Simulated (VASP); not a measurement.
Input of a VASP 6.6.1 run:

The input INCAR:

```
SYSTEM = Rb2PbS2
PREC = Accurate
ENCUT = 500
EDIFF = 1E-6
ISMEAR = 0
SIGMA = 0.15
LREAL = .FALSE.
LASPH = .TRUE.
NELM = 120
ALGO = Normal
ISIF = 2
LWAVE = .FALSE.
LCHARG = .FALSE.
GGA = PE
NBANDS = 30
GGA_COMPAT = .FALSE.
```

Contents of KPOINTS:

```
regular mesh
0
G
  2 2 2
  0 0 0
```

File POSCAR:

```
Rb2PbS2
1.0
    6.4292663560      0.0000000000      0.0000000000
    0.0000000000      3.2661851449      4.9998644886
    0.0000000000     -3.2661851449      4.9998644886
Rb Pb S
2 1 2
Direct
    0.5000000000      0.8262596810      0.8262596810
    0.0000000000      0.1929521163      0.1929521163
    0.5000000000      0.4693848824      0.4693848824
    0.5000000000      0.2253954249      0.2253954249
    0.0000000000      0.8733762453      0.8733762453
```

Potentials or basis: VASP PAW PBE potentials, release 64 (Rb_sv, Pb_d, S).

The run is started by

```bash
$ cat potpaw_PBE.64/Rb_sv/POTCAR potpaw_PBE.64/Pb_d/POTCAR potpaw_PBE.64/S/POTCAR > POTCAR
$ mpirun -np 1 vasp_std > vasp.out
```

Problem. What does it give for the pressure?

Solution. 0.1 GPa.

Problem. What does it give for the largest force?

Solution. 0.071 eV/Å.

Problem. What does it give for the band gap on the k mesh?

Solution. 0.12 eV (least direct gap 0.22 eV).

Forces in eV/Å, atoms in the order of the input:
```
Rb   0.000  0.000  0.005
Rb   0.000  0.000  0.059
Pb   0.000  0.000 -0.071
S    0.000  0.000  0.050
S    0.000  0.000 -0.042
```

Caveat: the k points lie up to 0.57 Å⁻¹ apart; spin-orbit coupling is left out, which moves the levels of the heavy elements. A k mesh can miss the band edges.

The PBE single point behind this (5 atoms in its input) took 72 s of wall time on one MPI rank of Intel Xeon 8481C. The host was shared, so the time is rough.
